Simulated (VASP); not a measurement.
# PtSO in VASP: settings compared, part 2 of 2

VASP 6.6.1. Earlier steps stand in the parts before.

## (3) Single point, r2SCAN (strain +3.0%)

POSCAR

```
PtSO
1.0
    3.4432019985      0.0000000000      0.0000000000
   -1.7216009993      2.9819004011      0.0000000000
    0.0000000000      0.0000000000     29.1078253048
Pt O S
1 1 1
Direct
    0.0000000000      0.0000000000      0.3118175356
    0.3333333333      0.6666666667      0.3430585367
    0.6666666667      0.3333333333      0.2727095415
```

INCAR.step1

```
SYSTEM = PtSO
PREC = Accurate
ENCUT = 520
ISMEAR = 0
SIGMA = 0.01
LREAL = .False.
LASPH = .True.
NELM = 100
LDIPOL = .True.
IDIPOL = 3
DIPOL = 0.5 0.5 0.309
NBANDS = 18
GGA = PE
ALGO = Normal
EDIFF = 1E-4
LWAVE = .True.
LCHARG = .False.
```

INCAR.step2

```
SYSTEM = PtSO
PREC = Accurate
ENCUT = 520
EDIFF = 1E-6
ISMEAR = 0
SIGMA = 0.01
LREAL = .False.
LASPH = .True.
NELM = 100
ALGO = Normal
ISIF = 2
LWAVE = .False.
LCHARG = .True.
LDIPOL = .True.
IDIPOL = 3
DIPOL = 0.5 0.5 0.309
METAGGA = R2SCAN
LMIXTAU = .True.
LELF = .True.
LVHAR = .True.
LVACPOTAV = .True.
NBANDS = 18
ISTART = 1
```

KPOINTS

```
Automatic mesh
0
Gamma
  12 12 1
  0 0 0
```

Potentials or basis: VASP PAW PBE potentials, release 64 (Pt, O, S).

Launch:

```sh
$ cat potpaw_PBE.64/Pt/POTCAR potpaw_PBE.64/O/POTCAR potpaw_PBE.64/S/POTCAR > POTCAR
$ cp INCAR.step1 INCAR
$ mpirun -np 1 vasp_std > vasp.out
$ cp INCAR.step2 INCAR
$ mpirun -np 1 vasp_std > vasp.out
```

OUTCAR:

```text
SYSTEM = PtSO
   PREC = Accurate
   ENCUT = 520
   EDIFF = 1E-6
   ISMEAR = 0
   LREAL = .False.
   LASPH = .True.
   NELM = 100
   ISIF = 2
   METAGGA = R2SCAN
   ISTART = 1

 ion  position               nearest neighbor table
   1  0.000  0.000  0.312-   2 2.19   2 2.19   2 2.19   3 2.29   3 2.29   3 2.29
   2  0.333  0.667  0.343-   1 2.19   1 2.19   1 2.19
   3  0.667  0.333  0.273-   1 2.29   1 2.29   1 2.29

  LATTYP: Found a hexagonal cell.
 ALAT       =     3.4432019985
 C/A-ratio  =     8.4537082975

  Lattice vectors:

 A1 = (   3.4432019985,   0.0000000000,   0.0000000000)
 A2 = (  -1.7216009993,   2.9819004011,   0.0000000000)
 A3 = (   0.0000000000,   0.0000000000,  29.1078253048)

Analysis of symmetry for initial positions (statically):
=====================================================================
 Subroutine PRICEL returns:
 Original cell was already a primitive cell.

 Routine SETGRP: Setting up the symmetry group for a
 hexagonal supercell.

 Subroutine GETGRP returns: Found  6 space group operations
[... 162 lines left out ...]
  energy without entropy =      -66.54448503  energy(sigma->0) =      -66.54448503

 E-fermi :  -5.0344     XC(G=0):  -2.0184

 val. band max:       -5.1550417824   @ k =   0.1667   0.0000   0.0000
 cond. band min:      -3.6308751685   @ k =   0.3333   0.3333   0.0000
 fundamental gap:      1.5241666139
 Fermi energy:        -5.0344187010

 k-point     1 :       0.0000    0.0000    0.0000
  band No.  band energies     occupation
      1     -23.4177      2.00000
      2     -19.3015      2.00000
      3     -11.5662      2.00000
      4     -11.5662      2.00000
      5     -10.7111      2.00000
      6      -8.1461      2.00000
[... 376 lines left out ...]
      5     -10.0463      2.00000
      6      -8.9613      2.00000
[... 10 lines left out ...]
     17       5.8447      0.00000
     18       6.4941      0.00000

------------------------ aborting loop because EDIFF is reached ----------------------------------------

  FORCE on cell =-STRESS in cart. coord.  units (eV):
  Direction    XX          YY          ZZ          XY          YZ          ZX
  --------------------------------------------------------------------------------------
  -------------------------------------------------------------------------------------
  Total       -2.2469956     -2.2469956      0.0154588      0.0000000      0.0000000      0.0000000
  in kB      -12.0461262    -12.0461262      0.0828745      0.0000000      0.0000000      0.0000000
  external PRESSURE =      -8.0031260 kB  Pullay stress =       0.0000000 kB

 VOLUME and BASIS-vectors are now :
 -----------------------------------------------------------------------------
  energy-cutoff  :      520.00
  volume of cell :      298.86
      direct lattice vectors                 reciprocal lattice vectors
     3.443201999  0.000000000  0.000000000     0.290427341  0.167678303  0.000000000
    -1.721600999  2.981900401  0.000000000     0.000000000  0.335356607  0.000000000
     0.000000000  0.000000000 29.107825305     0.000000000  0.000000000  0.034355023

 POSITION                                       TOTAL-FORCE (eV/Angst)
 -----------------------------------------------------------------------------------
      0.00000      0.00000      9.07633        -0.000000      0.000000     -0.040894
     -0.00000      1.98793      9.98569        -0.000000      0.000000      0.045734
      1.72160      0.99397      7.93798         0.000000     -0.000000     -0.004840
 -----------------------------------------------------------------------------------
    total drift:                               -0.000000     -0.000000     -0.000965

  FREE ENERGIE OF THE ION-ELECTRON SYSTEM (eV)
  ---------------------------------------------------
  free  energy   TOTEN  =       -66.5444850347 eV

  energy  without entropy=      -66.5444850347  energy(sigma->0) =      -66.54448503

 vacuum level on the upper side and lower side of the slab         2.864         0.803
```

OUTCAR.step1:

```text
SYSTEM = PtSO
   PREC = Accurate
   ENCUT = 520
   ISMEAR = 0
   LREAL = .False.
   LASPH = .True.
   NELM = 100
   GGA = PE
[... 620 lines left out ...]
     -0.00000      1.98793      9.98569        -0.000000     -0.000000      0.264516
      1.72160      0.99397      7.93798         0.000000      0.000000     -0.129814
 -----------------------------------------------------------------------------------
    total drift:                                0.000000     -0.000000      0.002043

  FREE ENERGIE OF THE ION-ELECTRON SYSTEM (eV)
  ---------------------------------------------------
  free  energy   TOTEN  =       -16.1558602591 eV

  energy  without entropy=      -16.1558602591  energy(sigma->0) =      -16.15586026

 vacuum level on the upper side and lower side of the slab         2.828         0.829
```

OSZICAR.step1:

```text
N       E                     dE             d eps       ncg     rms          rms(c)
DAV:   1     0.188703246345E+03    0.18870E+03   -0.71452E+03   692   0.863E+02
DAV:   2     0.467135711523E+01   -0.18403E+03   -0.17109E+03  1118   0.175E+02
DAV:   3    -0.191211764702E+02   -0.23793E+02   -0.23561E+02   856   0.825E+01
DAV:   4    -0.195604575936E+02   -0.43928E+00   -0.43824E+00   938   0.131E+01
DAV:   5    -0.195676023791E+02   -0.71448E-02   -0.71415E-02   910   0.156E+00    0.207E+01
DAV:   6    -0.174222463647E+02    0.21454E+01   -0.19131E+01   884   0.449E+01    0.169E+01
DAV:   7    -0.165553822076E+02    0.86686E+00   -0.23177E+01   884   0.235E+01    0.725E+00
DAV:   8    -0.162984440196E+02    0.25694E+00   -0.39632E+00   878   0.137E+01    0.319E+00
DAV:   9    -0.161540419773E+02    0.14440E+00   -0.78275E-01   888   0.542E+00    0.110E+00
DAV:  10    -0.161541452795E+02   -0.10330E-03   -0.87159E-02   880   0.194E+00    0.469E-01
DAV:  11    -0.161547106141E+02   -0.56533E-03   -0.63047E-03   940   0.584E-01    0.248E-01
DAV:  12    -0.161550685851E+02   -0.35797E-03   -0.37694E-03   854   0.370E-01    0.703E-02
DAV:  13    -0.161552027597E+02   -0.13417E-03   -0.80623E-04   918   0.165E-01    0.340E-02
DAV:  14    -0.161554911832E+02   -0.28842E-03   -0.21803E-04   752   0.860E-02    0.209E-02
DAV:  15    -0.161556721027E+02   -0.18092E-03   -0.53654E-05   728   0.438E-02    0.119E-02
DAV:  16    -0.161558130046E+02   -0.14090E-03   -0.46517E-05   660   0.321E-02    0.876E-03
DAV:  17    -0.161558602591E+02   -0.47255E-04   -0.15050E-05   684   0.150E-02
   1 F= -.16155860E+02 E0= -.16155860E+02  d E =-.117543E-18
```

Run time: 13 min. Hardware: 1 thread of Oxide Virtual Turin-like, shared host; peak memory 0.49 GiB.

Results:

- Free energy: -66.5445 eV
- Largest force: 0.046 eV/Å
- Band gap on the k mesh: 1.52 eV (least direct gap 1.94 eV)

Forces in eV/Å, atoms in the order of the input:
```
Pt   0.000  0.000 -0.041
O    0.000  0.000  0.046
S    0.000  0.000 -0.005
```

Levels at points of the mesh, in eV from the valence-band top:
```csv
k point,band 7,band 8,band 9,band 10,band 11,band 12,band 13,band 14,band 15,band 16
"(0.00, 0.00, 0.00)",-2.99,-1.33,-1.04,-1.04,-0.27,3.56,3.56,5.42,6.18,6.65
"(0.50, 0.00, 0.00)",-2.83,-2.36,-2.21,-1.79,-0.93,2.33,3.21,6.52,8.06,10.06
```

Caveat: the cell differs from its parent crystal (strain +3.0%); the PAW data sets were made with another functional, which shifts forces and pressure a little; spin-orbit coupling is left out, which moves the levels of the heavy elements.

## (4) Single point, PBE (uniaxial y strain -2.0%)

INCAR

```
SYSTEM = PtSO
PREC = Accurate
ENCUT = 520
EDIFF = 1E-6
ISMEAR = -1
SIGMA = 0.02
LREAL = .False.
LASPH = .True.
NELM = 80
ALGO = Normal
ISIF = 2
LWAVE = .False.
LCHARG = .False.
LDIPOL = .True.
IDIPOL = 3
DIPOL = 0.5 0.5 0.309
GGA = PE
NBANDS = 18
```

KPOINTS is that of step 3.

POSCAR

```
PtSO
1.0
    3.3429145617      0.0000000000      0.0000000000
   -1.6714572809      2.8371479544      0.0000000000
    0.0000000000      0.0000000000     29.1078253048
Pt O S
1 1 1
Direct
    0.0004346137      0.0008692274      0.3119430071
    0.3351767921      0.6703535842      0.3457191277
    0.6643885942      0.3287771884      0.2699234790
```

Launch:

```sh
$ cat potpaw_PBE.64/Pt/POTCAR potpaw_PBE.64/O/POTCAR potpaw_PBE.64/S/POTCAR > POTCAR
$ mpirun -np 1 vasp_std > vasp.out
```

Run time: 7.2 min. Hardware: 1 thread of Oxide Virtual Turin-like, shared host; peak memory 0.5 GiB.

Results (log left out):

- Free energy: -16.1404 eV
- Largest force: 0.324 eV/Å
- Band gap on the k mesh: 1.26 eV (least direct gap 1.59 eV)

Forces in eV/Å, atoms in the order of the input:
```
Pt   0.000 -0.007 -0.120
O    0.000  0.013  0.324
S    0.000 -0.006 -0.204
```

Levels at points of the mesh, in eV from the valence-band top:
| k point | band 9 | band 10 | band 11 | band 12 | band 13 | band 14 |
| --- | --- | --- | --- | --- | --- | --- |
| (0.00, 0.00, 0.00) | -1.14 | -1.03 | -0.41 | 3.31 | 3.32 | 4.58 |
| (0.50, 0.00, 0.00) | -2.03 | -1.72 | -1.25 | 2.45 | 3.01 | 5.86 |
| (0.00, 0.50, 0.00) | -2.02 | -1.66 | -1.20 | 2.58 | 2.98 | 5.83 |

Caveat: the cell differs from its parent crystal (uniaxial y strain -2.0%); spin-orbit coupling is left out, which moves the levels of the heavy elements.

## (5) Summary

```csv
level,cell,smearing,gap on the mesh (eV),largest force (eV/Å)
r2SCAN,"a = 3.426, b = 3.426, c = 29.108 Å, angles 90.0, 90.0, 120.0°, 3 atoms, strain +2.5%",gaussian 0.01 eV,1.52,0.05
r2SCAN,"a = 3.443, b = 3.443, c = 29.108 Å, angles 90.0, 90.0, 120.0°, 3 atoms, strain +3.0%",gaussian 0.01 eV,1.52,0.05
PBE,"a = 3.343, b = 3.293, c = 29.108 Å, angles 90.0, 90.0, 120.5°, 3 atoms, uniaxial y strain -2.0%",fermi-dirac 0.02 eV,1.26,0.32
```

Alike in all rows: task single point; potentials or basis VASP PAW PBE potentials, release 64 (Pt, O, S); no spin polarisation; k mesh 12 × 12 × 1; cutoff (eV) 520.

Caveats: spin-orbit coupling is left out, which moves the levels of the heavy elements; the PAW data sets were made with another functional, which shifts forces and pressure a little (at least some runs).

Total energies depend on the potentials used, so only differences within one code and one set of settings carry meaning.
